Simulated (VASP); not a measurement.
## Mg3Cd2Se5: single point with PBE

Crystal: Mg3Cd2Se5.

```
Mg Cd Se
1.0
    -1.98322    1.98322   14.04098
     1.98322   -1.98322   14.04098
     1.98322    1.98322  -14.04098
Mg Cd Se
3 2 5
Cartesian
  0.0000 0.0000 16.7788
  0.0000 0.0000 11.3032
  0.0000 0.0000 0.0000
  0.0000 0.0000 5.5895
  0.0000 0.0000 22.4925
  0.0000 0.0000 19.5840
  0.0000 0.0000 8.4980
  0.0000 0.0000 25.3599
  0.0000 0.0000 14.0410
  0.0000 0.0000 2.7221
```

| Property | Result |
| --- | --- |
| Program | VASP 6.6.1 |
| Task | single point |
| Functional | PBE |
| Potentials or basis | VASP PAW PBE potentials, release 64 (Mg, Cd, Se) |
| Cutoff | 520 eV |
| k mesh | 6 × 6 × 6 |
| Occupations | gaussian, width 0.1 eV |
| Spin | no spin polarisation |
| Dipole correction | no |
| Further INCAR settings | ALGO = Normal; EDIFF = 1e-06; NBANDS = 41 |

The pressure is 0.1 GPa, the largest force is 0.038 eV/Å and the band gap on the k mesh is 0.34 eV (least direct gap 0.71 eV).

Forces on the atoms (eV/Å):
```
Mg   0.000  0.000 -0.016
Mg   0.000  0.000  0.016
Mg   0.000  0.000  0.000
Cd   0.000  0.000 -0.009
Cd   0.000  0.000  0.009
Se   0.000  0.000 -0.038
Se   0.000  0.000  0.038
Se   0.000  0.000 -0.005
Se   0.000  0.000  0.000
Se   0.000  0.000  0.005
```

Levels at points of the mesh, in eV from the valence-band top:
```tsv
k point	band 28	band 29	band 30	band 31	band 32	band 33
(0.00, 0.00, 0.00)	-0.39	-0.31	-0.31	0.48	0.99	1.80
(0.50, 0.00, 0.00)	-0.45	0.00	0.00	3.29	3.71	3.99
(0.50, 0.50, 0.00)	-2.05	-1.96	-1.92	0.45	0.93	2.10
(0.50, 0.50, 0.50)	-0.73	-0.37	-0.37	0.34	1.75	2.45
```

It took 66 min on 1 thread of Intel(R) Xeon(R) Platinum 8488C (Sapphire Rapids) (shared host), peak memory 2.1 GiB.

Caveat: semilocal functionals underestimate gaps, and a narrow one can read as zero. A k mesh can miss the band edges.
